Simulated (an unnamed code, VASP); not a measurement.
**PbS in VASP and in the unnamed code**

The input INCAR:

```
ALGO     = Normal         # electronic algorithm
EDIFF    = 1E-6           # SCF threshold, eV
EDIFFG   = -0.025         # ionic threshold
ENCUT    = 600            # plane-wave cutoff, eV
GGA      = PE             # functional
IBRION   = 2              # ionic algorithm
ISIF     = 3              # what is computed and relaxed
ISMEAR   = 0              # smearing method
LASPH    = T              # aspherical terms in the spheres
LCHARG   = F              # write CHGCAR
LREAL    = F              # projectors in reciprocal space
LWAVE    = F              # write WAVECAR
NELM     = 100            # most SCF steps
NSW      = 80             # ionic steps
PREC     = Accurate       # precision mode
SIGMA    = 0.1            # smearing width, eV
```

The input KPOINTS:

```
k-points
0
Gamma
  4 2 2
```

Contents of POSCAR:

```
PbS
1.0
   -2.1889473411     -2.1683447850      3.0048471195
   -6.3963079920      1.9537039334     -3.0360303352
    1.9743064895     -6.2015353733     -2.9420250387
Pb S
4 4
Direct
    0.4836151104      0.7617420896      0.7318523911
   -0.0283442365      0.2313729618      0.7470623192
    0.0082140593      0.7829317352      0.2570949863
    0.4792229002      0.2553836443      0.2551518540
    0.0070821470     -0.0079445320     -0.0033062833
    0.5309406252      0.4671689486      1.0170960252
    0.4976861277      1.0247095994      0.5085197142
    0.0215832667      0.4846355531      0.4865289934
```

Input for the unnamed code:

```yaml
crystal:
  lattice:
    - [-2.1889473411, -2.168344785, 3.0048471195]
    - [-6.396307992, 1.9537039334, -3.0360303352]
    - [1.9743064895, -6.2015353733, -2.9420250387]
  atoms:
    - { symbol: Pb, position: [0.4836151104, 0.7617420896, 0.7318523911] }
    - { symbol: Pb, position: [-0.0283442365, 0.2313729618, 0.7470623192] }
    - { symbol: Pb, position: [0.0082140593, 0.7829317352, 0.2570949863] }
    - { symbol: Pb, position: [0.4792229002, 0.2553836443, 0.255151854] }
    - { symbol: S, position: [0.007082147, -0.007944532, -0.0033062833] }
    - { symbol: S, position: [0.5309406252, 0.4671689486, 1.0170960252] }
    - { symbol: S, position: [0.4976861277, 1.0247095994, 0.5085197142] }
    - { symbol: S, position: [0.0215832667, 0.4846355531, 0.4865289934] }
basis:
  ecutwfc: 420
kpoints:
  mp_grid: { grid: [4, 2, 2] }
hamiltonian:
  xc: pbe
scf:
  occupations: { method: gaussian, width: 0.1 }
  lower_state_search: "off"
output:
  forces: true
  stress: true
  eigenvalues: true
relax:
  adjacent_minimum: "off"
  f_tol: 0.025
  max_steps: 60
  cell: { stress_tol: 0.25 }
```

Change from the starting cell: cell x4, atoms moved at random (sigma 0.15 Å) and cell strained at random (1.5 %), then relaxed without symmetry.

Alike in both runs: task relaxation of cell and atoms; functional PBE; k mesh 4 × 2 × 2; occupations gaussian, width 0.1 eV; no spin polarisation.

|  | VASP | unnamed code |
| --- | --- | --- |
| version | VASP 6.6.1 | unnamed code |
| potentials or method | VASP PAW PBE potentials, release 64 (Pb_d, S) | scalar-relativistic, plane waves, PAW |
| plane-wave cutoff (eV) | 600 | 420 |
| valence electrons in the cell | 80 | 80 |

```csv
,VASP,unnamed code,unnamed code less VASP
"gap on the k mesh at the Fermi level, each at its own relaxed structure (eV)",0.88,0.93,+0.055
relaxed volume (Å³/atom),27.54,27.57,+0.029
relaxed length of the cell vector where the two differ most in proportion (Å),7.368,7.377,+0.0096
```

The k mesh is coarse, so the values compare programs but aren't converged. Spin-orbit coupling is off throughout.

How long it took:

|  | VASP | unnamed code |
| --- | --- | --- |
| wall time | not given | 72 s |
| run on | 1 core | 1 thread |
| processor | Intel Xeon 6975P-C (Granite Rapids) | Arm Neoverse V1 |
| launch command | `mpirun -np 1 vasp_std > vasp.out` | `dft run input.yaml --threads 1 --pin off --max-ram 2560MiB --backend cpu --events-out ev --progress --plain --runs-dir out` |

Each run was timed once on a host shared with other jobs, which can slow it. The unnamed code's time covers its whole relaxation, of 8 steps. The unnamed code was a development build. These times show the scale of the cost.
